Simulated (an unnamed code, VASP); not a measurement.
# One calculation of Y3Si2F, two programs

```
CELL_PARAMETERS angstrom
5.64240 0.00000 0.00000
-2.82120 4.88647 0.00000
0.00000 0.00000 4.16738
ATOMIC_POSITIONS crystal
Y 0.00000 0.50000 0.99502
Y 0.50000 0.00000 0.99502
Y 0.50000 0.50000 0.99502
Si 0.66667 0.33333 0.49615
Si 0.33333 0.66667 0.49615
F 0.00000 0.00000 0.19263
```

Change from the starting cell: species swapped into the NaSn2Pd3 type (P6mm, No. 183).

Alike in both runs: task relaxation of cell and atoms; functional PBE; k mesh 6 × 6 × 4; occupations gaussian, width 0.1 eV; no spin polarisation.

|  | VASP | unnamed code |
| --- | --- | --- |
| version | VASP 6.6.1 | unnamed code |
| potentials or method | VASP PAW PBE potentials, release 64 (Y_sv, Si, F), cutoff 600 eV | scalar-relativistic, plane waves, PAW |
| valence electrons in the cell | 48 | 48 |

VASP gave:

- gap on the k mesh at the Fermi level, each at its own relaxed structure (eV): none
- relaxed volume (Å³/atom): 28.58
- relaxed length of the cell vector where the two differ most in proportion (Å): 7.081

What did the unnamed code give for the same quantities?

gap on the k mesh at the Fermi level, each at its own relaxed structure (eV): none; relaxed volume (Å³/atom): 29.23; relaxed length of the cell vector where the two differ most in proportion (Å): 7.179.

A gap of «none» marks a metal or a gap that the smearing closes.

The k mesh is coarse, so the values compare programs but aren't converged. Noted on VASP's run: the volume moved by over 15 %.

Run times:

- unnamed code: 95 s of wall time on 1 thread of an Arm Neoverse V2, started by `dft run input.yaml --threads 1 --pin off --max-ram 2560MiB --backend cpu --events-out ev --progress --plain --runs-dir out`.

Each time is that of a single run on a shared host, so it is rough. The unnamed code's time covers its whole relaxation, of 11 steps. The unnamed code was a development build.
